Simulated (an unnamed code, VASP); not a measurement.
# Two plane-wave programs on MoS2

The input INCAR:

```
PREC = Accurate
ENCUT = 520
EDIFF = 1E-6
ISMEAR = 1
SIGMA = 0.2
LREAL = False
LASPH = True
NELM = 100
ALGO = Normal
ISIF = 2
LWAVE = False
LCHARG = False
GGA = PS
NBANDS = 35
```

File KPOINTS:

```
Automatic mesh
0
Gamma
  12 12 4
```

POSCAR

```
MoS2
1.0
    3.4001948712      0.0000000000      0.0000000000
   -1.7000974356      2.9446551363      0.0000000000
    0.0000000000      0.0000000000     11.7616140790
Mo S
2 4
Direct
    0.3333333333      0.6666666667      0.2500000000
    0.6666666667      0.3333333333      0.7500000000
    0.3333333333      0.6666666667      0.6259932117
    0.6666666667      0.3333333333      0.1259932117
    0.3333333333      0.6666666667      0.8740067883
    0.6666666667      0.3333333333      0.3740067883
```

Input for the unnamed code:

```yaml
crystal:
  lattice:
    - [3.4001948712, 0.0, 0.0]
    - [-1.7000974356, 2.9446551363, 0.0]
    - [0.0, 0.0, 11.761614079]
  atoms:
    - { symbol: Mo, position: [0.3333333333, 0.6666666667, 0.25] }
    - { symbol: Mo, position: [0.6666666667, 0.3333333333, 0.75] }
    - { symbol: S, position: [0.3333333333, 0.6666666667, 0.6259932117] }
    - { symbol: S, position: [0.6666666667, 0.3333333333, 0.1259932117] }
    - { symbol: S, position: [0.3333333333, 0.6666666667, 0.8740067883] }
    - { symbol: S, position: [0.6666666667, 0.3333333333, 0.3740067883] }
basis:
  ecutwfc: 420
kpoints:
  mp_grid: { grid: [12, 12, 4] }
hamiltonian:
  xc: pbesol
scf:
  occupations: { method: cold, width: 0.2 }
output:
  forces: true
  stress: true
  eigenvalues: true
```

Alike in both runs: task single point; functional PBEsol; k mesh 12 × 12 × 4; no spin polarisation.

|  | VASP | unnamed code |
| --- | --- | --- |
| version | VASP 6.6.1 | unnamed code |
| potentials or method | VASP PAW PBE potentials, release 64 (Mo_sv, S) | scalar-relativistic, plane waves, PAW |
| plane-wave cutoff (eV) | 520 | 420 |
| occupations | methfessel-paxton of order 1, width 0.2 eV | cold, width 0.2 eV |
| valence electrons in the cell | 52 | 52 |

|  | VASP | unnamed code | unnamed code less VASP |
| --- | --- | --- | --- |
| gap on the k mesh at the Fermi level (eV) | none | none | - |
| pressure (GPa) | -10.0 | -10.0 | 0.00 |
| traceless stress, the component that is largest in VASP (GPa) | 13.26 | 13.10 | -0.158 |
| rms of the force components (eV/Å) | 0.147 | 0.137 | -0.0095 |

VASP's potentials were made for PBE, not for PBEsol. Atom by atom the forces differ by 0.009 eV/Å (rms over components). A gap of «none» marks a metal or a gap that the smearing closes.

How long it took:

|  | unnamed code | VASP |
| --- | --- | --- |
| wall time | 3.7 s | not given |
| run on | 2 threads | 1 core |
| processor | AMD EPYC 7R43 (Zen 3) | AMD EPYC 7R13 (Zen 3) |
| launch command | `dft run input.yaml --threads 2 --pin off --max-ram 4096MiB --backend cpu --events-out ev --progress --plain --runs-dir out` | `mpirun -np 1 vasp_std > vasp.out` |

Each run was timed once on a host shared with other jobs, which can slow it. A run may also have computed things that aren't shown. The unnamed code was a development build. These times show the scale of the cost.
